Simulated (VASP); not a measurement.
# GaP (lda) (R3m) in VASP: notebook

GaP (lda) is run at these levels: LDA; tasks: single point, relaxation of the atoms.

Everything below comes from runs of VASP 6.6.1. Logs are shortened: lines on timing, memory, paths and dates and some standing lists are left out, and cuts for length are marked.

### 1 The cell of the first run

Symmetry: R3m, No. 160, trigonal system. Conventional cell: a = 3.799 Å, b = 3.799 Å, c = 9.525 Å, α = 90.00°, β = 90.00°, γ = 120.00°. Within 3.1 Å of Ga (site symmetry 3m) lie 4 P at 2.34 to 2.36 Å. Within 3.1 Å of P (site symmetry 3m) lie 4 Ga at 2.34 to 2.36 Å.

### 2 Single point, LDA

Input file INCAR:

```
SYSTEM = GaP
PREC = Accurate ; ENCUT = 500
EDIFF = 1E-6 ; ISMEAR = 0
SIGMA = 0.01 ; LREAL = .FALSE.
LASPH = .TRUE. ; NELM = 120
ALGO = Normal ; ISIF = 2
LWAVE = .FALSE. ; LCHARG = .FALSE.
NBANDS = 16 ; GGA_COMPAT = .FALSE.
```

Input file KPOINTS:

```
Automatic mesh
0
G
  9 9 9
  0 0 0
```

Input file POSCAR:

```
GaP
1.0
    0.0423602005      2.7283841611      2.7283841611
    2.7283841611      0.0423602005      2.7283841611
    2.7283841611      2.7283841611      0.0423602005
Ga P
1 1
Direct
    0.0010092067      0.0010092067      0.0010092067
    0.2489907933      0.2489907933      0.2489907933
```

Potentials or basis: VASP PAW LDA potentials, release 64 (Ga_d, P).

Started as:

```console
$ cat potpaw_LDA.64/Ga_d/POTCAR potpaw_LDA.64/P/POTCAR > POTCAR
$ mpirun -np 1 vasp_std > vasp.out
```

OUTCAR:

```text
SYSTEM = GaP
   PREC = Accurate
   ENCUT = 500
   EDIFF = 1E-6
   ISMEAR = 0
   LREAL = .FALSE.
   LASPH = .TRUE.
   NELM = 120
   ISIF = 2

 ion  position               nearest neighbor table
   1  0.001  0.001  0.001-   2 2.34   2 2.34   2 2.34   2 2.36
   2  0.249  0.249  0.249-   1 2.34   1 2.34   1 2.34   1 2.36

  LATTYP: Found a trigonal (rhomboedric) cell.
 ALAT       =     3.8587503998
 COS(alpha) =     0.5154636204

  Lattice vectors:

 A1 = (   0.0423602005,   2.7283841611,   2.7283841611)
 A2 = (   2.7283841611,   0.0423602005,   2.7283841611)
 A3 = (   2.7283841611,   2.7283841611,   0.0423602005)

Analysis of symmetry for initial positions (statically):
=====================================================================
 Subroutine PRICEL returns:
 Original cell was already a primitive cell.

 Routine SETGRP: Setting up the symmetry group for a
 trigonal (rhombohedral) supercell.

 Subroutine GETGRP returns: Found  6 space group operations
 (whereof  6 operations were pure point group operations)
 out of a pool of 12 trial point group operations.

The static configuration has the point symmetry C_3v.

Analysis of symmetry for dynamics (positions and initial velocities):
=====================================================================
 Subroutine PRICEL returns:
 Original cell was already a primitive cell.

 Routine SETGRP: Setting up the symmetry group for a
 trigonal (rhombohedral) supercell.

 Subroutine GETGRP returns: Found  6 space group operations
 (whereof  6 operations were pure point group operations)
 out of a pool of 12 trial point group operations.

The dynamic configuration has the point symmetry C_3v.

 Subroutine INISYM returns: Found  6 space group operations
 (whereof  6 operations are pure point group operations),
 and found     1 'primitive' translations

----------------------------------------------------------------------------------------

                                     Primitive cell

  volume of cell :      39.6747

  direct lattice vectors                    reciprocal lattice vectors
     0.042360201  2.728384161  2.728384161    -0.187582667  0.184714831  0.184714831
     2.728384161  0.042360201  2.728384161     0.184714831 -0.187582667  0.184714831
     2.728384161  2.728384161  0.042360201     0.184714831  0.184714831 -0.187582667

  length of vectors
     3.858750400  3.858750400  3.858750400     0.321599743  0.321599743  0.321599743

  position of ions in fractional coordinates (direct lattice)
[... 74 lines left out ...]
   LNONCOLLINEAR =      F non collinear calculations
   LSORBIT =      F    spin-orbit coupling
   LASPH  =      T    aspherical Exc in radial PAW
   ENCUT  =  500.0 eV  36.75 Ry    6.06 a.u.   7.04  7.04  7.04*2*pi/ulx,y,z
   NELM   =    120;   NELMIN=  2; NELMDL= -5     # of ELM steps
   EDIFF  = 0.1E-05   stopping-criterion for ELM
   LREAL  =      F    real-space projection
   EDIFFG = 0.1E-04   stopping-criterion for IOM
   NSW    =      0    number of steps for IOM
   IBRION =     -1    ionic relax: 0-MD 1-quasi-New 2-CG
   NFREE  =      0    steps in history (QN), initial steepest desc. (CG)
   ISIF   =      2    stress and relaxation
   ISYM   =      2    0-nonsym 1-usesym 2-fastsym
   POTIM  = 0.5000    time-step for ionic-motion
   TEBEG  =    0.0;   TEEND  =   0.0 temperature during run
   PSTRESS=    0.0 pullay stress
   NELECT =      18.0000    total number of electrons
   NUPDOWN=      -1.0000    fix difference up-down
   EMIN   =  10.00;   EMAX   =-10.00  energy-range for DOS
   EFERMI =   0.00;   METHOD = LEGACY
   ISMEAR =     0;   SIGMA  =   0.01  broadening in eV -4-tet -1-fermi 0-gaus
   EFERMI_NEDOS =   21; number of points for ismear=-14 and -15
   IALGO  =     38    algorithm
   IMIX   =      4    mixing-type and parameters
     AMIX     =   0.40;   BMIX     =  1.00
     AMIX_MAG =   1.60;   BMIX_MAG =  1.00
  volume/ion in A,a.u.               =      19.84       133.87
  Fermi-wavevector in a.u.,A,eV,Ry     =   1.257943  2.377168 21.530155  1.582422
  Thomas-Fermi vector in A             =   2.391577
   LORBIT       =      0    0 simple, 1 ext, 2 COOP (PROOUT), +10 PAW based schemes
   GGA     = CA    functional components
   LHFCALC =     F    Hartree Fock is set to
   AEXX    =    0.0000 exact exchange contribution
   IVDW    =     0    specifies the selected vdW correction
   LEPSILON=     F    determine dielectric tensor
   LRPA    =     F    only Hartree local field effects (RPA)
 non-spin polarized calculation
 Gauss-broadening in eV      SIGMA  =   0.01
  energy-cutoff  :      500.00
  volume of cell :       39.67
 maximum number of plane-waves:      1021
   NGX = 15   NGY = 15   NGZ = 15

 number of electron      18.0000001 magnetization

 Free energy of the ion-electron system (eV)
  ---------------------------------------------------
  ext. energy  EPLUGINS =         0.00000000
  ---------------------------------------------------
  free energy    TOTEN  =       -10.44460076 eV

  energy without entropy =      -10.44460076  energy(sigma->0) =      -10.44460076

 E-fermi :   4.8997     XC(G=0): -10.2546

 val. band max:        4.7769405688   @ k =   0.0000   0.0000   0.0000
 cond. band min:       6.0913300164   @ k =   0.4444   0.4444   0.0000
 fundamental gap:      1.3143894477
 Fermi energy:         4.8997270724

 k-point     1 :       0.0000    0.0000    0.0000
  band No.  band energies     occupation
      1     -10.0273      2.00000
      2     -10.0273      2.00000
      3     -10.0260      2.00000
      4      -9.9227      2.00000
      5      -9.9227      2.00000
      6      -7.9481      2.00000
[... 433 lines left out ...]
      3      -9.9605      2.00000
      4      -9.9578      2.00000
      5      -9.9002      2.00000
      6      -5.0776      2.00000
[... 8 lines left out ...]
     15      17.0440      0.00000
     16      18.2536      0.00000

 [... further k-points ...]
[... 5 lines left out ...]
  --------------------------------------------------------------------------------------
  -------------------------------------------------------------------------------------
  Total       -0.2530214     -0.2530214     -0.2530214     -0.2750710     -0.2750710     -0.2750710
  in kB      -10.2177232    -10.2177232    -10.2177232    -11.1081510    -11.1081510    -11.1081510
  external PRESSURE =     -10.2177232 kB  Pullay stress =       0.0000000 kB

 VOLUME and BASIS-vectors are now :
 -----------------------------------------------------------------------------
  energy-cutoff  :      500.00
  volume of cell :       39.67
      direct lattice vectors                 reciprocal lattice vectors
     0.042360201  2.728384161  2.728384161    -0.187582667  0.184714831  0.184714831
     2.728384161  0.042360201  2.728384161     0.184714831 -0.187582667  0.184714831
     2.728384161  2.728384161  0.042360201     0.184714831  0.184714831 -0.187582667

 POSITION                                       TOTAL-FORCE (eV/Angst)
 -----------------------------------------------------------------------------------
      0.00555      0.00555      0.00555         0.001812      0.001812      0.001812
      1.36923      1.36923      1.36923        -0.001812     -0.001812     -0.001812
 -----------------------------------------------------------------------------------
    total drift:                               -0.000273     -0.000273     -0.000273

  FREE ENERGIE OF THE ION-ELECTRON SYSTEM (eV)
  ---------------------------------------------------
  free  energy   TOTEN  =       -10.4446007584 eV

  energy  without entropy=      -10.4446007584  energy(sigma->0) =      -10.44460076
```

OSZICAR:

```text
N       E                     dE             d eps       ncg     rms          rms(c)
DAV:   1     0.772088812583E+02    0.77209E+02   -0.87205E+03  2872   0.159E+03
DAV:   2    -0.463651929340E+01   -0.81845E+02   -0.77803E+02  3200   0.303E+02
DAV:   3    -0.106764336611E+02   -0.60399E+01   -0.60198E+01  3360   0.644E+01
DAV:   4    -0.107716306567E+02   -0.95197E-01   -0.95175E-01  3440   0.877E+00
DAV:   5    -0.107735214171E+02   -0.18908E-02   -0.18907E-02  3440   0.109E+00    0.442E+00
DAV:   6    -0.104985955796E+02    0.27493E+00   -0.36357E-01  4240   0.105E+01    0.285E+00
DAV:   7    -0.104493315527E+02    0.49264E-01   -0.87839E-02  3712   0.207E+00    0.106E+00
DAV:   8    -0.104446367423E+02    0.46948E-02   -0.11639E-02  3248   0.119E+00    0.203E-01
DAV:   9    -0.104445958221E+02    0.40920E-04   -0.10187E-03  3904   0.411E-01    0.647E-02
DAV:  10    -0.104445947744E+02    0.10477E-05   -0.55000E-05  4104   0.848E-02    0.275E-02
DAV:  11    -0.104446010362E+02   -0.62618E-05   -0.95228E-06  3408   0.440E-02    0.846E-03
DAV:  12    -0.104446007584E+02    0.27783E-06   -0.60922E-07  2304   0.821E-03
   1 F= -.10444601E+02 E0= -.10444601E+02  d E =-.516664E-70
```

stdout:

```text
POSCAR found type information on POSCAR GaP
 POSCAR found :  2 types and       2 ions
 scaLAPACK will be used
 LDA part: xc-table for (Slater(with rela. corr.)+CA(PZ))
 , standard interpolation
 POSCAR, INCAR and KPOINTS ok, starting setup
 FFT: planning ... GRIDC
 FFT: planning ... GRID_SOFT
 FFT: planning ... GRID
 WAVECAR not read
 entering main loop
```

It took 68 s on 1 thread of Intel Xeon 8259CL, shared host; peak memory 0.17 GiB.

What came out:

```
Free energy            : -10.4446 eV
Pressure               : -1.0 GPa
Largest force          : 0.003 eV/Å
Band gap on the k mesh : 1.31 eV, indirect (least direct gap 1.71 eV)
```

Forces on the atoms (eV/Å):
```
Ga   0.002  0.002  0.002
P   -0.002 -0.002 -0.002
```

A k mesh can miss the band edges. As with any semilocal functional, this LDA gap is likely too small.

### 3 Relaxation of the atoms, LDA (strained cell)

Input file INCAR:

```
PREC     = Accurate       # precision mode
ENCUT    = 450            # plane-wave cutoff, eV
EDIFF    = 1E-7           # SCF threshold, eV
ISMEAR   = 0              # smearing method
SIGMA    = 0.02           # smearing width, eV
LREAL    = F              # projectors in reciprocal space
LASPH    = T              # aspherical terms in the spheres
NELM     = 120            # most SCF steps
ALGO     = Normal         # electronic algorithm
ISIF     = 2              # what is computed and relaxed
LWAVE    = F              # write WAVECAR
LCHARG   = F              # write CHGCAR
GGA      = CA             # functional
IBRION   = 2              # ionic algorithm
NSW      = 60             # ionic steps
EDIFFG   = -0.002         # ionic threshold
GGA_COMPAT= F            
NELMIN   = 4
```

Input file KPOINTS:

```
regular mesh
0
Gamma
  9 9 9
```

Input file POSCAR:

```
GaP
1.0
    0.0449275206      2.7271005010      2.7271005010
    2.7271005010      0.0449275206      2.7271005010
    2.7271005010      2.7271005010      0.0449275206
Ga P
1 1
Direct
    0.0000000000      0.0000000000      0.0000000000
    0.2500000000      0.2500000000      0.2500000000
```

Potentials or basis: VASP PAW LDA potentials, release 64 (Ga_d, P).

Started as:

```console
$ cat potpaw_LDA.64/Ga_d/POTCAR potpaw_LDA.64/P/POTCAR > POTCAR
$ mpirun -np 1 vasp_std > vasp.out
```

Wall time 1.8 min (1 thread of Intel Xeon 8259CL, shared host); peak memory 0.17 GiB.

It converged, with:

```
Free energy               : -10.4440 eV
Energy gained by relaxing : 1.1 meV/atom
Ionic steps               : 3
Pressure after relaxing   : -0.8 GPa
Band gap on the k mesh    : 1.30 eV, indirect (least direct gap 1.72 eV)
```

Stress tensor (GPa, compression positive):
```
-0.83 -1.18 -1.18
-1.18 -0.83 -1.18
-1.18 -1.18 -0.83
```

Step by step:
| step | energy change (eV) | largest force (eV/Å) | pressure (GPa) |
| --- | --- | --- | --- |
| 1 | 0.0000 | 0.2000 | -0.74 |
| 2 | -0.0021 | 0.0160 | -0.81 |
| 3 | -0.0021 | 0.0000 | -0.83 |

Final structure:
```
CELL_PARAMETERS angstrom
0.04493 2.72710 2.72710
2.72710 0.04493 2.72710
2.72710 2.72710 0.04493
ATOMIC_POSITIONS crystal
Ga 0.00110 0.00110 0.00110
P 0.24890 0.24890 0.24890
```

Levels at points of the mesh, in eV from the valence-band top:
```
           k point  band 6  band 7  band 8  band 9  band 10  band 11  band 12  band 13
(0.00, 0.00, 0.00)  -12.75   -0.21    0.00    0.00     1.72     3.57     3.82     3.82
```

Caveat: the cell differs from its parent crystal (strained cell).

### 4 Relaxation of the atoms, LDA (strained cell)

Input file INCAR:

```
ALGO = Normal
EDIFF = 1E-7
EDIFFG = -0.002
ENCUT = 450
GGA = CA
GGA_COMPAT = F
IBRION = 2
ISIF = 2
ISMEAR = 0
LASPH = T
LCHARG = F
LREAL = F
LWAVE = F
NELM = 120
NELMIN = 4
NSW = 60
PREC = Accurate
SIGMA = 0.02
```

Input file KPOINTS:

```
k-points
0
Gamma
  9 9 9
```

Input file POSCAR:

```
GaP
1.0
    0.0411464447      2.7289910390      2.7289910390
    2.7289910390      0.0411464447      2.7289910390
    2.7289910390      2.7289910390      0.0411464447
Ga P
1 1
Direct
    0.0011069068      0.0011069068      0.0011069068
    0.2488930932      0.2488930932      0.2488930932
```

Started as:

```console
$ cat potpaw_LDA.64/Ga_d/POTCAR potpaw_LDA.64/P/POTCAR > POTCAR
$ mpirun -np 1 vasp_std > vasp.out
```

Run time: 79 s. Hardware: 1 thread of Intel Xeon 8259CL, shared host; peak memory 0.16 GiB.

It converged, with:

- Free energy: -10.4443 eV
- Energy gained by relaxing: 0.0 meV/atom
- Ionic steps: 2
- Pressure after relaxing: -1.2 GPa
- Band gap on the k mesh: 1.32 eV, indirect (least direct gap 1.70 eV)

Stress tensor (GPa, compression positive):
```
-1.19 -1.07 -1.07
-1.07 -1.19 -1.07
-1.07 -1.07 -1.19
```

Final structure:
```
CELL_PARAMETERS angstrom
0.04115 2.72899 2.72899
2.72899 0.04115 2.72899
2.72899 2.72899 0.04115
ATOMIC_POSITIONS crystal
Ga 0.00100 0.00100 0.00100
P 0.24900 0.24900 0.24900
```

Levels at points of the mesh, in eV from the valence-band top:
| k point | band 7 | band 8 | band 9 | band 10 | band 11 | band 12 |
| --- | --- | --- | --- | --- | --- | --- |
| (0.00, 0.00, 0.00) | -0.19 | 0.00 | 0.00 | 1.70 | 3.58 | 3.82 |

Caveat: the cell differs from its parent crystal (strained cell).

### 5 Summary

```tsv
task	cell	cutoff (eV)	smearing	gap on the mesh (eV)	pressure (GPa)
single point	a = 3.859 Å, angles 59.0°, 2 atoms	500	gaussian 0.01 eV	1.31	-1.0
relaxation of the atoms	atoms relaxed from a = 3.857 Å, angles 58.9°, 2 atoms	450	gaussian 0.02 eV	1.30	-0.8
relaxation of the atoms	atoms relaxed from a = 3.860 Å, angles 59.0°, 2 atoms	450	gaussian 0.02 eV	1.32	-1.2
```

Alike in all rows: level LDA; potentials or basis VASP PAW LDA potentials, release 64 (Ga_d, P); no spin polarisation; k mesh 9 × 9 × 9.

Absolute energies hang on the potentials; compare differences alone.
